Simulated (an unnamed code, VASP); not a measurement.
## Hf4Si in VASP and in the unnamed code

```
CELL_PARAMETERS angstrom
6.10000 0.00000 0.00000
0.00000 6.10000 0.00000
0.00000 0.00000 5.40000
ATOMIC_POSITIONS crystal
Hf 0.67500 0.17500 0.74500
Hf 0.82500 0.67500 0.74500
Hf 0.32500 0.17500 0.25500
Hf 0.67500 0.82500 0.25500
Hf 0.17500 0.32500 0.74500
Hf 0.82500 0.32500 0.25500
Hf 0.17500 0.67500 0.25500
Hf 0.32500 0.82500 0.74500
Si 0.50000 0.50000 0.00000
Si 0.00000 0.00000 0.00000
```

Alike in both runs: task relaxation of cell and atoms; functional PBE; k mesh 3 × 3 × 3; occupations gaussian, width 0.2 eV; no spin polarisation.

```csv
,VASP,unnamed code
version,VASP 6.6.1,unnamed code
potentials or method,"VASP PAW PBE potentials, release 64 (Hf_pv, Si)","scalar-relativistic, plane waves, PAW"
plane-wave cutoff (eV),600,420
valence electrons in the cell,88,216
```

The unnamed code gave:

```
gap on the k mesh at the Fermi level, each at its own relaxed structure (eV)  : none
relaxed volume (Å³/atom)                                                      : 21.63
relaxed length of the cell vector where the two differ most in proportion (Å) : 5.542
```

Q: What did VASP give for the same quantities?

A: gap on the k mesh at the Fermi level, each at its own relaxed structure (eV): none; relaxed volume (Å³/atom): 21.58; relaxed length of the cell vector where the two differ most in proportion (Å): 5.507.

A gap of «none» marks a metal or a gap that the smearing closes. VASP's potentials hold 88 valence electrons a cell and the unnamed code's 216, so a difference there can come from the potentials and not from the codes.

The k mesh is coarse, so the values compare programs but aren't converged. Neither program's run includes spin-orbit coupling.

Run times:

|  | VASP | unnamed code |
| --- | --- | --- |
| wall time | not given | 13 s |
| run on | 1 core | 1 thread |
| processor | Intel Xeon 8259CL | AMD EPYC 9R45 (Zen 5) |
| launch command | `mpirun -np 1 vasp_std > vasp.out` | `dft run input.yaml --threads 1 --pin off --max-ram 2560MiB --backend cpu --events-out ev --progress --plain --runs-dir out` |

Each time is that of a single run on a host shared with other jobs, which can slow it. The unnamed code's time covers its whole relaxation, of 4 steps. The unnamed code was a development build. These times show the scale of the cost.
